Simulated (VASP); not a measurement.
Write the native input for VASP 6.6.1 that does the following.

| Item | Value |
| --- | --- |
| Task | single point |
| Functional | LDA |
| Potentials or basis | VASP PAW LDA potentials, release 64 (Mg, O) |
| Cutoff | 520 eV |
| k mesh | 6 × 6 × 1 |
| Occupations | gaussian, width 0.1 eV |
| Spin | no spin polarisation |
| Dipole correction | yes |
| Further INCAR settings | ALGO = Normal; EDIFF = 1e-06; NBANDS = 11; NELMDL = -8 |

The structure of MgO lies in POSCAR:

```
MgO
1.0
    3.5129064889      0.0000000000      0.0000000000
   -1.7564532445      3.0422662605      0.0000000000
    0.0000000000      0.0000000000     28.0000000000
Mg O
1 1
Direct
    0.3333333333      0.6666666667      0.5073928571
    0.6666666667      0.3333333333      0.4926071429
```

One way to write it, as run:

INCAR

```
  PREC = Accurate
  ENCUT = 520
  EDIFF = 1E-6
  ISMEAR = 0
  SIGMA = 0.1
  LREAL = False
  LASPH = True
  NELM = 120
  ALGO = Normal
  ISIF = 2
  LWAVE = False
  LCHARG = False
  LDIPOL = True
  IDIPOL = 3
  DIPOL = 0.5 0.5 0.500
  GGA = CA
  NBANDS = 11
  GGA_COMPAT = False
  NELMDL = -8
```

KPOINTS

```
regular mesh
0
Gamma
  6 6 1
```

Potentials or basis: VASP PAW LDA potentials, release 64 (Mg, O).

Command:

```bash
$ cat potpaw_LDA.64/Mg/POTCAR potpaw_LDA.64/O/POTCAR > POTCAR
$ mpirun -np 1 vasp_std > vasp.out
```

It gave:

The largest force is 2.316 eV/Å and the band gap on the k mesh is 2.10 eV, indirect (least direct gap 2.35 eV).

Run time: 48 s on 1 thread of Intel Xeon 6975P-C, with other jobs on the host, peak memory 0.31 GiB.
